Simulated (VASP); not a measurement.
# InH2F3 (R-3m) in VASP: further runs

The runs below take InH2F3 through single point, with PBE.

Everything below comes from runs of VASP 6.6.1. Logs are shortened: lines on timing, memory, paths and dates and some standing lists are left out, and cuts for length are marked.

## (1) The cell of the first run

The structure is trigonal, space group R-3m (No. 166). Conventional cell: a = 5.922 Å, b = 5.922 Å, c = 7.368 Å, α = 90.00°, β = 90.00°, γ = 120.00°. Within 2.8 Å of In (site symmetry -3m) lie 6 F at 2.10 Å. Within 1.0 Å of H (site symmetry 3m) lie 1 H at 0.75 Å. Within 2.8 Å of F (site symmetry 2/m) lie 2 In at 2.10 Å and 2 H at 2.69 Å.

The cell was generated, and may not be a known phase.

## (2) Single point, PBE

Input file INCAR:

```
SYSTEM = InH2F3
PREC     = Accurate       ! precision mode
ENCUT    = 600            ! plane-wave cutoff, eV
EDIFF    = 1E-6           ! SCF threshold, eV
ISMEAR   = 0              ! smearing method
SIGMA    = 0.02           ! smearing width, eV
LREAL    = .False.        ! projectors in reciprocal space
LASPH    = .True.         ! aspherical terms in the spheres
NELM     = 120            ! most SCF steps
ALGO     = Normal         ! electronic algorithm
ISIF     = 2              ! what is computed and relaxed
LWAVE    = .False.        ! write WAVECAR
LCHARG   = .False.        ! write CHGCAR
GGA      = PE             ! functional
NBANDS   = 27             ! bands
GGA_COMPAT= .False.
```

Input file KPOINTS:

```
regular mesh
0
Gamma
  6 6 6
  0 0 0
```

Input file POSCAR:

```
InH2F3
1.0
    2.9611663160      1.7096301697      2.4558713658
   -2.9611663160      1.7096301697      2.4558713658
    0.0000000000     -3.4192603394      2.4558713658
In H F
1 2 3
Direct
    0.0000000000      0.0000000000      0.0000000000
    0.5507047311      0.5507047311      0.5507047311
    0.4492952689      0.4492952689      0.4492952689
    0.0000000000      0.5000000000      0.0000000000
    0.5000000000      0.0000000000      0.0000000000
    0.0000000000      0.0000000000      0.5000000000
```

Potentials or basis: VASP PAW PBE potentials, release 64 (In_d, H, F).

The run is started by

```console
$ cat potpaw_PBE.64/In_d/POTCAR potpaw_PBE.64/H/POTCAR potpaw_PBE.64/F/POTCAR > POTCAR
$ mpirun -np 1 vasp_std > vasp.out
```

OUTCAR:

```text
SYSTEM = InH2F3
   PREC = Accurate
   ENCUT = 600
   EDIFF = 1E-6
   ISMEAR = 0
   LREAL = .False.
   LASPH = .True.
   NELM = 120
   ISIF = 2
   GGA = PE

 ion  position               nearest neighbor table
   1  0.000  0.000  0.000-   4 2.10   5 2.10   4 2.10   5 2.10   6 2.10   6 2.10
   2  0.551  0.551  0.551-   3 0.75
   3  0.449  0.449  0.449-   2 0.75
   4  0.000  0.500  0.000-   1 2.10   1 2.10
   5  0.500  0.000  0.000-   1 2.10   1 2.10
   6  0.000  0.000  0.500-   1 2.10   1 2.10

  LATTYP: Found a trigonal (rhomboedric) cell.
 ALAT       =     4.2098272451
 COS(alpha) =     0.0104743692

  Lattice vectors:

 A1 = (   2.9611663160,   1.7096301697,   2.4558713658)
 A2 = (  -2.9611663160,   1.7096301697,   2.4558713658)
 A3 = (   0.0000000000,  -3.4192603394,   2.4558713658)

Analysis of symmetry for initial positions (statically):
=====================================================================
 Subroutine PRICEL returns:
 Original cell was already a primitive cell.

 Routine SETGRP: Setting up the symmetry group for a
 trigonal (rhombohedral) supercell.

 Subroutine GETGRP returns: Found 12 space group operations
 (whereof 12 operations were pure point group operations)
 out of a pool of 12 trial point group operations.

The static configuration has the point symmetry D_3d.

Analysis of symmetry for dynamics (positions and initial velocities):
=====================================================================
 Subroutine PRICEL returns:
 Original cell was already a primitive cell.

 Routine SETGRP: Setting up the symmetry group for a
 trigonal (rhombohedral) supercell.

 Subroutine GETGRP returns: Found 12 space group operations
 (whereof 12 operations were pure point group operations)
 out of a pool of 12 trial point group operations.

The dynamic configuration has the point symmetry D_3d.

 Subroutine INISYM returns: Found 12 space group operations
 (whereof 12 operations are pure point group operations),
 and found     1 'primitive' translations

----------------------------------------------------------------------------------------

                                     Primitive cell

  volume of cell :      74.5971

  direct lattice vectors                    reciprocal lattice vectors
     2.961166316  1.709630170  2.455871366     0.168852387  0.097486971  0.135729150
    -2.961166316  1.709630170  2.455871366    -0.168852387  0.097486971  0.135729150
     0.000000000 -3.419260339  2.455871366     0.000000000 -0.194973942  0.135729150

  length of vectors
     4.209827245  4.209827245  4.209827245     0.237565234  0.237565234  0.237565234

  position of ions in fractional coordinates (direct lattice)
     0.000000000  0.000000000  0.000000000
     0.550704731  0.550704731  0.550704731
     0.449295269  0.449295269  0.449295269
     1.000000000  0.500000000  0.000000000
     0.500000000  1.000000000  0.000000000
     0.000000000  0.000000000  0.500000000

  ion indices of the primitive-cell ions
   primitive index   ion index
                 1           1
                 2           2
                 3           3
                 4           4
                 5           5
                 6           6

----------------------------------------------------------------------------------------

 KPOINTS: regular mesh

Automatic generation of k-mesh.
 Grid dimensions read from file:
 generate k-points for:    6    6    6

 Generating k-lattice:

  Cartesian coordinates                     Fractional coordinates (reciprocal lattice)
     0.028142064  0.016247828  0.022621525     0.166666667 -0.000000000  0.000000000
    -0.028142064  0.016247828  0.022621525    -0.000000000  0.166666667  0.000000000
     0.000000000 -0.032495657  0.022621525     0.000000000  0.000000000  0.166666667

  Length of vectors
     0.039594206  0.039594206  0.039594206

  Shift w.r.t. Gamma in fractional coordinates (k-lattice)
     0.000000000  0.000000000  0.000000000

 Subroutine IBZKPT returns following result:
 ===========================================

 Found     32 irreducible k-points:

 Following reciprocal coordinates:
            Coordinates               Weight
  0.000000  0.000000  0.000000      1.000000
  0.166667 -0.000000  0.000000      6.000000
  0.333333 -0.000000  0.000000      6.000000
  0.500000 -0.000000 -0.000000      3.000000
  0.166667  0.166667  0.000000      6.000000
  0.333333  0.166667 -0.000000     12.000000
[... 16 lines left out ...]
  0.500000  0.500000  0.166667      6.000000
 -0.333333  0.500000  0.166667     12.000000
 [... further k-points ...]
   k-points           NKPTS =     32   k-points in BZ     NKDIM =     32   number of bands    NBANDS=     27
   number of dos      NEDOS =    301   number of ions     NIONS =      6
   total plane-waves  NPLWV =  46656
   dimension x,y,z NGX =    36 NGY =   36 NGZ =   36
   dimension x,y,z NGXF=    72 NGYF=   72 NGZF=   72
   ions per type =               1   2   3
   NGX,Y,Z   is equivalent  to a cutoff of  14.22, 14.22, 14.22 a.u.
   NGXF,Y,Z  is equivalent  to a cutoff of  28.43, 28.43, 28.43 a.u.
 SYSTEM =  InH2F3
   PREC   = accura    normal or accurate (medium, high low for compatibility)
   ISTART =      0    job   : 0-new  1-cont  2-samecut
   ICHARG =      2    charge: 1-file 2-atom 10-const
   ISPIN  =      1    spin polarized calculation?
   LNONCOLLINEAR =      F non collinear calculations
   LSORBIT =      F    spin-orbit coupling
   LASPH  =      T    aspherical Exc in radial PAW
   ENCUT  =  600.0 eV  44.10 Ry    6.64 a.u.   8.41  8.41  8.41*2*pi/ulx,y,z
   NELM   =    120;   NELMIN=  2; NELMDL= -5     # of ELM steps
   EDIFF  = 0.1E-05   stopping-criterion for ELM
   LREAL  =      F    real-space projection
   EDIFFG = 0.1E-04   stopping-criterion for IOM
   NSW    =      0    number of steps for IOM
   IBRION =     -1    ionic relax: 0-MD 1-quasi-New 2-CG
   NFREE  =      0    steps in history (QN), initial steepest desc. (CG)
   ISIF   =      2    stress and relaxation
   ISYM   =      2    0-nonsym 1-usesym 2-fastsym
   POTIM  = 0.5000    time-step for ionic-motion
   TEBEG  =    0.0;   TEEND  =   0.0 temperature during run
   PSTRESS=    0.0 pullay stress
   NELECT =      36.0000    total number of electrons
   NUPDOWN=      -1.0000    fix difference up-down
   EMIN   =  10.00;   EMAX   =-10.00  energy-range for DOS
   EFERMI =   0.00;   METHOD = LEGACY
   ISMEAR =     0;   SIGMA  =   0.02  broadening in eV -4-tet -1-fermi 0-gaus
   EFERMI_NEDOS =   21; number of points for ismear=-14 and -15
   IALGO  =     38    algorithm
   IMIX   =      4    mixing-type and parameters
     AMIX     =   0.40;   BMIX     =  1.00
     AMIX_MAG =   1.60;   BMIX_MAG =  1.00
  volume/ion in A,a.u.               =      12.43        83.90
  Fermi-wavevector in a.u.,A,eV,Ry     =   1.284108  2.426613 22.435118  1.648935
  Thomas-Fermi vector in A             =   2.416322
   LORBIT       =      0    0 simple, 1 ext, 2 COOP (PROOUT), +10 PAW based schemes
   GGA     = PE    functional components
   LHFCALC =     F    Hartree Fock is set to
   AEXX    =    0.0000 exact exchange contribution
   IVDW    =     0    specifies the selected vdW correction
   LEPSILON=     F    determine dielectric tensor
   LRPA    =     F    only Hartree local field effects (RPA)
 non-spin polarized calculation
 Gauss-broadening in eV      SIGMA  =   0.02
  energy-cutoff  :      600.00
  volume of cell :       74.60
 maximum number of plane-waves:      2506
 NGX is ok and might be reduce to    36

 number of electron      36.0000050 magnetization

 Free energy of the ion-electron system (eV)
  ---------------------------------------------------
  ext. energy  EPLUGINS =         0.00000000
  ---------------------------------------------------
  free energy    TOTEN  =       -24.62059855 eV

  energy without entropy =      -24.62059855  energy(sigma->0) =      -24.62059855

 E-fermi :  -2.1454     XC(G=0):  -8.6855

 val. band max:       -2.2780877777   @ k =   0.5000   0.5000   0.5000
 cond. band min:       1.5303202891   @ k =   0.0000   0.0000   0.0000
 fundamental gap:      3.8084080668
 Fermi energy:        -2.1453909358

 k-point     1 :       0.0000    0.0000    0.0000
  band No.  band energies     occupation
      1     -22.4623      2.00000
      2     -22.1199      2.00000
      3     -22.1199      2.00000
      4     -13.0053      2.00000
      5     -13.0053      2.00000
      6     -13.0047      2.00000
[... 19 lines left out ...]
     26      13.8649      0.00000
     27      15.2462      0.00000

 k-point     2 :       0.1667   -0.0000    0.0000
  band No.  band energies     occupation
      1     -22.4284      2.00000
      2     -22.1191      2.00000
      3     -22.1031      2.00000
      4     -13.0165      2.00000
      5     -13.0162      2.00000
      6     -13.0050      2.00000
[... 19 lines left out ...]
     26      13.6151      0.00000
     27      14.0165      0.00000

 k-point     3 :       0.3333   -0.0000    0.0000
  band No.  band energies     occupation
      1     -22.3689      2.00000
      2     -22.1176      2.00000
      3     -22.0577      2.00000
      4     -13.1162      2.00000
      5     -13.0385      2.00000
      6     -13.0383      2.00000
[... 19 lines left out ...]
     26      13.4868      0.00000
     27      14.6886      0.00000

 k-point     4 :       0.5000   -0.0000   -0.0000
  band No.  band energies     occupation
      1     -22.3442      2.00000
      2     -22.1168      2.00000
      3     -22.0279      2.00000
      4     -13.3220      2.00000
      5     -13.0494      2.00000
      6     -13.0494      2.00000
[... 19 lines left out ...]
     26      13.8338      0.00000
     27      15.1568      0.00000
[... 516 lines left out ...]
      4     -13.1880      2.00000
      5     -13.0506      2.00000
      6     -13.0502      2.00000
[... 19 lines left out ...]
     26      13.7155      0.00000
     27      14.9120      0.00000

 k-point    23 :       0.5000    0.5000    0.1667
  band No.  band energies     occupation
      1     -22.1771      2.00000
      2     -22.0282      2.00000
      3     -22.0147      2.00000
      4     -13.5988      2.00000
      5     -13.1205      2.00000
      6     -13.0987      2.00000
[... 19 lines left out ...]
     26      13.6001      0.00000
     27      16.4250      0.00000

 k-point    24 :      -0.3333    0.5000    0.1667
  band No.  band energies     occupation
      1     -22.1968      2.00000
      2     -22.0579      2.00000
      3     -22.0215      2.00000
      4     -13.4945      2.00000
      5     -13.0870      2.00000
      6     -13.0617      2.00000
[... 19 lines left out ...]
     26      13.6009      0.00000
     27      16.0634      0.00000

 [... further k-points ...]

------------------------ aborting loop because EDIFF is reached ----------------------------------------

  FORCE on cell =-STRESS in cart. coord.  units (eV):
  Direction    XX          YY          ZZ          XY          YZ          ZX
  --------------------------------------------------------------------------------------
  -------------------------------------------------------------------------------------
  Total        0.0725607      0.0725607      0.0224954     -0.0000000      0.0000000      0.0000000
  in kB        1.5584400      1.5584400      0.4831512     -0.0000000      0.0000000      0.0000000
  external PRESSURE =       1.2000104 kB  Pullay stress =       0.0000000 kB

 VOLUME and BASIS-vectors are now :
 -----------------------------------------------------------------------------
  energy-cutoff  :      600.00
  volume of cell :       74.60
      direct lattice vectors                 reciprocal lattice vectors
     2.961166316  1.709630170  2.455871366     0.168852387  0.097486971  0.135729150
    -2.961166316  1.709630170  2.455871366    -0.168852387  0.097486971  0.135729150
     0.000000000 -3.419260339  2.455871366     0.000000000 -0.194973942  0.135729150

 POSITION                                       TOTAL-FORCE (eV/Angst)
 -----------------------------------------------------------------------------------
      0.00000      0.00000      0.00000        -0.000000      0.000000     -0.000000
      0.00000      0.00000      4.05738        -0.000000     -0.000000     -0.019764
      0.00000      0.00000      3.31023        -0.000000      0.000000      0.019764
     -1.48058      0.85482      1.22794         0.000000      0.000000     -0.000000
      1.48058      0.85482      1.22794        -0.000000      0.000000      0.000000
      0.00000     -1.70963      1.22794         0.000000      0.000000     -0.000000
 -----------------------------------------------------------------------------------
    total drift:                                0.000000      0.000000     -0.000000

  FREE ENERGIE OF THE ION-ELECTRON SYSTEM (eV)
  ---------------------------------------------------
  free  energy   TOTEN  =       -24.6205985507 eV

  energy  without entropy=      -24.6205985507  energy(sigma->0) =      -24.62059855
```

Wall time 38 s (1 thread of Intel Xeon (Emerald Rapids), shared host); peak memory 0.25 GiB.

Results:

```
Free energy            : -24.6206 eV
Pressure               : 0.1 GPa
Largest force          : 0.020 eV/Å
Band gap on the k mesh : 3.81 eV (least direct gap 4.26 eV)
```

Forces on the atoms (eV/Å):
```
In   0.000  0.000  0.000
H    0.000  0.000 -0.020
H    0.000  0.000  0.020
F    0.000  0.000  0.000
F    0.000  0.000  0.000
F    0.000  0.000  0.000
```

Caveat: spin-orbit coupling is left out, which moves the levels of the heavy elements.

## (3) Single point, PBE (11.69 Å³/atom)

This run uses another cell than the first one, of 11.69 Å³/atom.

Input file INCAR:

```
SYSTEM = InH2F3
ALGO = Normal
EDIFF = 1E-6
ENCUT = 600
GGA = PE
GGA_COMPAT = .False.
ISIF = 2
ISMEAR = 0
LASPH = .True.
LCHARG = .True.
LELF = .True.
LREAL = .False.
LVHAR = .True.
LWAVE = .False.
NBANDS = 27
NELM = 120
PREC = Accurate
SIGMA = 0.02
```

Input file KPOINTS:

```
k-points
0
Gamma
  6 6 6
  0 0 0
```

Input file POSCAR:

```
InH2F3
1.0
    2.8991586698      1.6738300384      2.4085804021
   -2.8991586698      1.6738300384      2.4085804021
    0.0000000000     -3.3476600769      2.4085804021
In H F
1 2 3
Direct
    0.5000000000      0.5000000000      0.5000000000
    0.0516242329      0.0516242329      0.0516242329
    0.9483757671      0.9483757671      0.9483757671
    0.5000000000      0.0000000000      0.5000000000
    0.0000000000      0.5000000000      0.5000000000
    0.5000000000      0.5000000000      0.0000000000
```

Potentials or basis: VASP PAW PBE potentials, release 64 (In_d, H, F).

The run is started by

```console
$ cat potpaw_PBE.64/In_d/POTCAR potpaw_PBE.64/H/POTCAR potpaw_PBE.64/F/POTCAR > POTCAR
$ mpirun -np 1 vasp_std > vasp.out
```

Run time: 87 s. Hardware: 1 thread of Intel Xeon (Emerald Rapids), shared host; peak memory 0.24 GiB.

Results (log left out):

```yaml
Free_energy: -24.5269 eV
Pressure: 6.2 GPa
Largest_force: 0.019 eV/Å
Band_gap_on_the_k_mesh: 4.47 eV (least direct gap 4.96 eV)
```

Forces in eV/Å, atoms in the order of the input:
```
In   0.000  0.000  0.000
H    0.000  0.000 -0.019
H    0.000  0.000  0.019
F    0.000  0.000  0.000
F    0.000  0.000  0.000
F    0.000  0.000  0.000
```

Levels at points of the mesh, in eV from the valence-band top:
| k point | band 16 | band 17 | band 18 | band 19 | band 20 | band 21 |
| --- | --- | --- | --- | --- | --- | --- |
| (0.00, 0.00, 0.00) | -0.56 | -0.56 | -0.50 | 4.47 | 12.19 | 13.87 |
| (0.50, 0.00, 0.00) | -0.57 | -0.56 | -0.04 | 6.61 | 11.26 | 11.62 |
| (0.50, 0.50, 0.00) | -0.12 | -0.09 | -0.02 | 8.74 | 9.64 | 10.30 |
| (0.50, 0.50, 0.50) | -0.02 | -0.02 | 0.00 | 10.48 | 10.86 | 10.86 |

Caveat: the cell stands under pressure; spin-orbit coupling is left out, which moves the levels of the heavy elements.

## (4) Single point, PBE (11.32 Å³/atom)

This run uses another cell than the first one, of 11.32 Å³/atom.

Input file INCAR:

```
ALGO     = Normal         # electronic algorithm
EDIFF    = 1E-6           # SCF threshold, eV
ENCUT    = 600            # plane-wave cutoff, eV
GGA      = PE             # functional
GGA_COMPAT= F            
ISIF     = 2              # what is computed and relaxed
ISMEAR   = 0              # smearing method
LASPH    = T              # aspherical terms in the spheres
LCHARG   = F              # write CHGCAR
LREAL    = F              # projectors in reciprocal space
LWAVE    = F              # write WAVECAR
NBANDS   = 27             # bands
NELM     = 120            # most SCF steps
PREC     = Accurate       # precision mode
SIGMA    = 0.02           # smearing width, eV
```

Input file KPOINTS:

```
k-points
0
Gamma
  6 6 6
```

Input file POSCAR:

```
InH2F3
1.0
    2.8651635901      1.6542029700      2.3873704243
   -2.8651635901      1.6542029700      2.3873704243
    0.0000000000     -3.3084059400      2.3873704244
In H F
1 2 3
Direct
    0.5000000000      0.5000000000      0.5000000000
    0.0520412423      0.0520412423      0.0520412423
    0.9479587577      0.9479587577      0.9479587577
    0.5000000000      0.0000000000      0.5000000000
    0.0000000000      0.5000000000      0.5000000000
    0.5000000000      0.5000000000      0.0000000000
```

The run is started by

```console
$ cat potpaw_PBE.64/In_d/POTCAR potpaw_PBE.64/H/POTCAR potpaw_PBE.64/F/POTCAR > POTCAR
$ mpirun -np 1 vasp_std > vasp.out
```

Wall time 45 s (1 thread of Intel Xeon 8481C, shared host); peak memory 0.24 GiB.

It converged, with:

| Item | Value |
| --- | --- |
| Free energy | -24.4085 eV |
| Pressure | 10.1 GPa |
| Largest force | 0.020 eV/Å |
| Band gap on the k mesh | 4.78 eV (least direct gap 5.35 eV) |

Forces in eV/Å, atoms in the order of the input:
```
In   0.000  0.000  0.000
H    0.000  0.000 -0.020
H    0.000  0.000  0.020
F    0.000  0.000  0.000
F    0.000  0.000  0.000
F    0.000  0.000  0.000
```

Levels at points of the mesh, in eV from the valence-band top:
```tsv
k point	band 15	band 16	band 17	band 18	band 19	band 20	band 21	band 22
(0.00, 0.00, 0.00)	-0.72	-0.65	-0.65	-0.57	4.78	12.28	14.08	14.08
(0.50, 0.00, 0.00)	-0.68	-0.64	-0.63	-0.07	6.90	11.33	11.88	13.62
(0.50, 0.50, 0.00)	-0.62	-0.14	-0.08	0.00	9.13	9.72	10.45	13.50
(0.50, 0.50, 0.50)	-0.08	-0.05	0.00	0.00	10.90	11.07	11.07	11.10
```

Caveat: the cell stands under pressure; spin-orbit coupling is left out, which moves the levels of the heavy elements.

[end of part 1 of 2]
